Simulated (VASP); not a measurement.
Zn4SiN:

```
Zn Si N
1.0
     4.02026    0.00000    0.00000
     0.00000    4.02026    0.00000
     0.00000    0.00000    5.69772
Zn Si N
4 1 1
Direct
  0.50000 0.00000 0.75658
  0.00000 0.50000 0.24342
  0.50000 0.00000 0.24342
  0.00000 0.50000 0.75658
  0.50000 0.50000 0.50000
  0.00000 0.00000 0.00000
```

The cell was generated, and may not be a known phase.

* Program: VASP 6.6.1
* Task: relaxation of cell and atoms
* Functional: PBE
* Potentials or basis: VASP PAW PBE potentials, release 64 (Zn, Si, N)
* Cutoff: 600 eV
* k mesh: 4 × 4 × 4
* Occupations: gaussian, width 0.1 eV
* Spin: no spin polarisation

At the start: pressure -2.1 GPa; volume 15.35 Å³/atom.

**Question.** Where does the relaxation end?

**Answer.** Over 7 steps the energy falls by 15.8 meV/atom and the volume is 14.93 Å³/atom (-2.7 %); space group P4/mmm (No. 123, to 0.1 Å) before and after.

Step by step:
| step | energy change (eV) | largest force (eV/Å) | pressure (GPa) | volume (Å³) |
| --- | --- | --- | --- | --- |
| 1 | 0.0000 | 0.5544 | -2.09 | 92.09 |
| 2 | -0.0704 | 0.3533 | 0.11 | 89.45 |
| 3 | -0.0803 | 0.2067 | 1.50 | 88.06 |
| 4 | -0.0944 | 0.0008 | 0.27 | 89.27 |
| 5 | -0.0944 | 0.0112 | 0.17 | 89.34 |
| 6 | -0.0944 | 0.0070 | 0.22 | 89.32 |
| 7 | -0.0951 | 0.0165 | 0.01 | 89.56 |

Final structure:
```
CELL_PARAMETERS angstrom
4.00094 0.00000 0.00000
0.00000 4.00094 0.00000
0.00000 0.00000 5.59500
ATOMIC_POSITIONS crystal
Zn 0.50000 0.00000 0.76710
Zn 0.00000 0.50000 0.23290
Zn 0.50000 0.00000 0.23290
Zn 0.00000 0.50000 0.76710
Si 0.50000 0.50000 0.50000
N 0.00000 0.00000 0.00000
```

Caveat: the k points lie up to 0.39 Å⁻¹ apart in the final cell, too coarse for converged energies and pressures of a metal.

Timing: a run of the PBE cell relaxation behind this (6 atoms in its input) took 4.1 min of wall time on one MPI rank of Intel Xeon 8481C. Command: `mpirun -np 1 vasp_std > vasp.out`. The host was shared with other jobs.
